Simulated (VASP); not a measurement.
# CdO in VASP: settings compared, part 2 of 2

VASP 6.6.1.

### Step 4. Single point, LDA

Contents of INCAR:

```
SYSTEM = CdO
PREC = Accurate ; ENCUT = 600
EDIFF = 1E-6 ; ISMEAR = -1
SIGMA = 0.1 ; LREAL = .FALSE.
LASPH = .TRUE. ; NELM = 120
ALGO = Normal ; ISIF = 2
LWAVE = .FALSE. ; LCHARG = .FALSE.
NBANDS = 16 ; GGA_COMPAT = .FALSE.
```

Contents of KPOINTS:

```
Automatic mesh
0
G
  16 16 16
  0 0 0
```

Contents of POSCAR:

```
CdO
1.0
    0.0000000000      2.3495000000      2.3495000000
    2.3495000000      0.0000000000      2.3495000000
    2.3495000000      2.3495000000      0.0000000000
Cd O
1 1
Direct
    0.0000000000      0.0000000000      0.0000000000
    0.5000000000      0.5000000000      0.5000000000
```

Potentials or basis: VASP PAW LDA potentials, release 64 (Cd, O).

Started as:

```console
> cat potpaw_LDA.64/Cd/POTCAR potpaw_LDA.64/O/POTCAR > POTCAR
> mpirun -np 1 vasp_std > vasp.out
```

OUTCAR:

```text
SYSTEM = CdO
   PREC = Accurate
   ENCUT = 600
   EDIFF = 1E-6
   ISMEAR = -1
   LREAL = .FALSE.
   LASPH = .TRUE.
   NELM = 120
   ISIF = 2

 ion  position               nearest neighbor table
   1  0.000  0.000  0.000-   2 2.35   2 2.35   2 2.35   2 2.35   2 2.35   2 2.35
   2  0.500  0.500  0.500-   1 2.35   1 2.35   1 2.35   1 2.35   1 2.35   1 2.35

  LATTYP: Found a face centered cubic cell.
 ALAT       =     4.6990000000

  Lattice vectors:

 A1 = (   0.0000000000,   2.3495000000,   2.3495000000)
 A2 = (   2.3495000000,   0.0000000000,   2.3495000000)
 A3 = (   2.3495000000,   2.3495000000,   0.0000000000)

Analysis of symmetry for initial positions (statically):
=====================================================================
 Subroutine PRICEL returns:
 Original cell was already a primitive cell.

 Routine SETGRP: Setting up the symmetry group for a
 face centered cubic supercell.

 Subroutine GETGRP returns: Found 48 space group operations
 (whereof 48 operations were pure point group operations)
 out of a pool of 48 trial point group operations.

The static configuration has the point symmetry O_h .

Analysis of symmetry for dynamics (positions and initial velocities):
=====================================================================
 Subroutine PRICEL returns:
 Original cell was already a primitive cell.

 Routine SETGRP: Setting up the symmetry group for a
 face centered cubic supercell.

 Subroutine GETGRP returns: Found 48 space group operations
 (whereof 48 operations were pure point group operations)
 out of a pool of 48 trial point group operations.

The dynamic configuration has the point symmetry O_h .

 Subroutine INISYM returns: Found 48 space group operations
 (whereof 48 operations are pure point group operations),
 and found     1 'primitive' translations

----------------------------------------------------------------------------------------

                                     Primitive cell

  volume of cell :      25.9392
[... 108 lines left out ...]
     AMIX     =   0.40;   BMIX     =  1.00
     AMIX_MAG =   1.60;   BMIX_MAG =  1.00
  volume/ion in A,a.u.               =      12.97        87.52
  Fermi-wavevector in a.u.,A,eV,Ry     =   1.449373  2.738918 28.581522  2.100683
  Thomas-Fermi vector in A             =   2.567107
   LORBIT       =      0    0 simple, 1 ext, 2 COOP (PROOUT), +10 PAW based schemes
   GGA     = CA    functional components
   LHFCALC =     F    Hartree Fock is set to
   AEXX    =    0.0000 exact exchange contribution
   IVDW    =     0    specifies the selected vdW correction
   LEPSILON=     F    determine dielectric tensor
   LRPA    =     F    only Hartree local field effects (RPA)
 non-spin polarized calculation
  energy-cutoff  :      600.00
  volume of cell :       25.94
 maximum number of plane-waves:       893
   NGX = 13   NGY = 13   NGZ = 13

 number of electron      18.0000002 magnetization

 Free energy of the ion-electron system (eV)
  ---------------------------------------------------
  ext. energy  EPLUGINS =         0.00000000
  ---------------------------------------------------
  free energy    TOTEN  =        -9.33437707 eV

  energy without entropy =       -9.33073976  energy(sigma->0) =       -9.33255841

 E-fermi :   2.0558     XC(G=0): -12.1975

 val. band max:        1.9864720121   @ k =   0.0625   0.0625   0.0000
 cond. band min:       2.3675422419   @ k =  -0.0625   0.0625   0.0000
 fundamental gap:      0.3810702298
 Fermi energy:         2.0558487828

 k-point     1 :       0.0000    0.0000    0.0000
  band No.  band energies     occupation
      1     -15.3421      2.00000
      2      -4.8933      2.00000
      3      -4.8933      2.00000
      4      -4.8933      2.00000
      5      -4.5911      2.00000
      6      -4.5911      2.00000
[... 433 lines left out ...]
      3      -4.8869      2.00000
      4      -4.8631      2.00000
      5      -4.7240      2.00000
      6      -4.6089      2.00000
[... 8 lines left out ...]
     15      18.7643      0.00000
     16      20.7490      0.00000

 [... further k-points ...]

------------------------ aborting loop because EDIFF is reached ----------------------------------------

  FORCE on cell =-STRESS in cart. coord.  units (eV):
  Direction    XX          YY          ZZ          XY          YZ          ZX
  --------------------------------------------------------------------------------------
  -------------------------------------------------------------------------------------
  Total       -0.7335961     -0.7335961     -0.7335961      0.0000000      0.0000000     -0.0000000
  in kB      -45.3117938    -45.3117938    -45.3117938      0.0000000      0.0000000     -0.0000000
  external PRESSURE =     -45.3117938 kB  Pullay stress =       0.0000000 kB

 VOLUME and BASIS-vectors are now :
 -----------------------------------------------------------------------------
  energy-cutoff  :      600.00
  volume of cell :       25.94
      direct lattice vectors                 reciprocal lattice vectors
     0.000000000  2.349500000  2.349500000    -0.212811236  0.212811236  0.212811236
     2.349500000  0.000000000  2.349500000     0.212811236 -0.212811236  0.212811236
     2.349500000  2.349500000  0.000000000     0.212811236  0.212811236 -0.212811236

 POSITION                                       TOTAL-FORCE (eV/Angst)
 -----------------------------------------------------------------------------------
      0.00000      0.00000      0.00000        -0.000000      0.000000     -0.000000
      2.34950      2.34950      2.34950         0.000000     -0.000000      0.000000
 -----------------------------------------------------------------------------------
    total drift:                                0.000000      0.000000      0.000000

  FREE ENERGIE OF THE ION-ELECTRON SYSTEM (eV)
  ---------------------------------------------------
  free  energy   TOTEN  =        -9.3343770713 eV

  energy  without entropy=       -9.3307397576  energy(sigma->0) =       -9.33255841
```

stdout:

```text
POSCAR found type information on POSCAR CdO
 POSCAR found :  2 types and       2 ions
 scaLAPACK will be used
 LDA part: xc-table for (Slater(with rela. corr.)+CA(PZ))
 , standard interpolation
 POSCAR, INCAR and KPOINTS ok, starting setup
 FFT: planning ... GRIDC
 FFT: planning ... GRID_SOFT
 FFT: planning ... GRID
 WAVECAR not read
 entering main loop
```

It took 36 s on 1 thread of Intel Xeon 8259CL, shared host; peak memory 0.2 GiB.

What came out:

```
Free energy            : -9.3344 eV
Pressure               : -4.5 GPa
Band gap on the k mesh : zero (bands 9 and 10 overlap by 0.51 eV)
```

Levels at points of the mesh, in eV from the Fermi level:
| k point | band 5 | band 6 | band 7 | band 8 | band 9 | band 10 | band 11 | band 12 | band 13 | band 14 |
| --- | --- | --- | --- | --- | --- | --- | --- | --- | --- | --- |
| (0.00, 0.00, 0.00) | -6.65 | -6.65 | -1.65 | -1.65 | -1.65 | -0.78 | 14.54 | 16.60 | 16.60 | 16.60 |
| (0.50, 0.00, 0.00) | -6.38 | -6.38 | -4.13 | -0.27 | -0.27 | 4.01 | 6.89 | 11.42 | 11.42 | 17.33 |
| (0.50, 0.50, 0.00) | -6.23 | -5.90 | -4.71 | -2.64 | -2.64 | 3.39 | 8.12 | 10.83 | 12.84 | 12.84 |

Caveat: the cell stands under tension; semilocal functionals underestimate gaps, and a narrow one can read as zero.

### Step 5. Single point, PBE

Contents of INCAR:

```
SYSTEM = CdO
ALGO = Normal ; EDIFF = 1E-6
ENCUT = 600 ; GGA = PE
GGA_COMPAT = .False. ; ISIF = 2
ISMEAR = 1 ; LASPH = .True.
LCHARG = .True. ; LELF = .True.
LREAL = .False. ; LVHAR = .True.
LWAVE = .False. ; NBANDS = 16
NELM = 120 ; PREC = Accurate
SIGMA = 0.05
```

Contents of KPOINTS:

```
k-points
0
Gamma
  7 7 7
  0 0 0
```

Contents of POSCAR:

```
CdO
1.0
    0.0000000000      2.3495000000      2.3495000000
    2.3495000000      0.0000000000      2.3495000000
    2.3495000000      2.3495000000      0.0000000000
Cd O
1 1
Direct
    0.0044630000     -0.0095370000     -0.0014180000
    0.4924500000      0.4977320000      0.5023720000
```

Potentials or basis: VASP PAW PBE potentials, release 64 (Cd, O).

Started as:

```console
> cat potpaw_PBE.64/Cd/POTCAR potpaw_PBE.64/O/POTCAR > POTCAR
> mpirun -np 1 vasp_std > vasp.out
```

Wall time 59 s (1 thread of Intel Xeon 8259CL, shared host); peak memory 0.23 GiB.

Results (log left out):

- Free energy: -7.6957 eV
- Pressure: 7.5 GPa
- Largest force: 0.136 eV/Å
- Band gap on the k mesh: zero (bands 9 and 10 overlap by 0.36 eV)

Forces on the atoms (eV/Å):
```
Cd   0.104 -0.077 -0.044
O   -0.104  0.077  0.044
```

Stress tensor (GPa, compression positive):
```
 7.53  0.03  0.02
 0.03  7.46 -0.01
 0.02 -0.01  7.40
```

Levels at points of the mesh, in eV from the Fermi level:
| k point | band 6 | band 7 | band 8 | band 9 | band 10 | band 11 | band 12 | band 13 |
| --- | --- | --- | --- | --- | --- | --- | --- | --- |
| (0.00, 0.00, 0.00) | -6.36 | -1.29 | -1.29 | -1.29 | -0.39 | 15.03 | 17.05 | 17.06 |

Caveat: the cell stands under pressure; semilocal functionals underestimate gaps, and a narrow one can read as zero.

### Step 6. Single point, PBE, non-collinear spin, zero start, spin-orbit coupling

Contents of INCAR:

```
ALGO = Normal ; EDIFF = 1E-6
ENCUT = 600 ; GGA = PE
GGA_COMPAT = F ; ISIF = 2
ISMEAR = 1 ; LASPH = T
LCHARG = T ; LNONCOLLINEAR = T
LORBIT = 11 ; LORBMOM = T
LREAL = F ; LSORBIT = T
LVHAR = T ; LWAVE = F
MAGMOM = 0 0 0 0 0 0 ; NBANDS = 30
NELM = 200 ; PREC = Accurate
SIGMA = 0.05
```

Contents of KPOINTS:

```
k-points
0
Gamma
  8 8 8
```

Contents of POSCAR:

```
CdO
1.0
    0.0000000000      2.3495000000      2.3495000000
    2.3495000000      0.0000000000      2.3495000000
    2.3495000000      2.3495000000      0.0000000000
Cd O
1 1
Direct
    0.0000000000      0.0000000000      0.0000000000
    0.5000000000      0.5000000000      0.5000000000
```

Potentials or basis: VASP PAW PBE potentials, release 64 (Cd, O).

Started as:

```console
> cat potpaw_PBE.64/Cd/POTCAR potpaw_PBE.64/O/POTCAR > POTCAR
> mpirun -np 1 vasp_ncl > vasp.out
```

Wall time 59 s (1 thread of Intel Xeon 8259CL, shared host); peak memory 0.26 GiB.

The run converged. Its results:

```yaml
Free_energy: -7.7238 eV
Pressure: 7.3 GPa
Net_moment: 0.00 μB per cell
Valence_electrons_inside_the_program's_atomic_spheres: Cd 10.25; O 4.93
```

Moments on the atoms (μB; x, y, z):
```
Cd  0.00 0.00 0.00
O   0.00 0.00 0.00
```

Caveat: the cell stands under pressure.

### Step 7. The runs side by side

```csv
level,potentials or basis,spin,cell,k mesh,smearing,gap on the mesh (eV),pressure (GPa)
LDA,"VASP PAW LDA potentials, release 64 (Cd, O)",off,"as given, atomic positions A",11 × 11 × 11,fermi-dirac 0.1 eV,none,-4.5
LDA,"VASP PAW LDA potentials, release 64 (Cd, O)",off,"as given, atomic positions A",13 × 13 × 13,fermi-dirac 0.1 eV,none,-4.5
LDA,"VASP PAW LDA potentials, release 64 (Cd, O)",off,"as given, atomic positions A",16 × 16 × 16,fermi-dirac 0.1 eV,none,-4.5
PBE,"VASP PAW PBE potentials, release 64 (Cd, O)",off,"as given, atomic positions B",7 × 7 × 7,methfessel-paxton 0.05 eV,none,7.5
PBE,"VASP PAW PBE potentials, release 64 (Cd, O)","non-collinear, zero start, SOC","as given, atomic positions A",8 × 8 × 8,methfessel-paxton 0.05 eV,-,7.3
```

Alike in all rows: task single point; cutoff (eV) 600.

Caveats: semilocal functionals underestimate gaps, and a narrow one can read as zero (at least some runs); the cell stands under tension (at least some runs); the cell stands under pressure (at least some runs).

Absolute energies hang on the potentials; compare differences alone.

The gap in the log of VASP goes by the Fermi energy; the results here count the filled bands.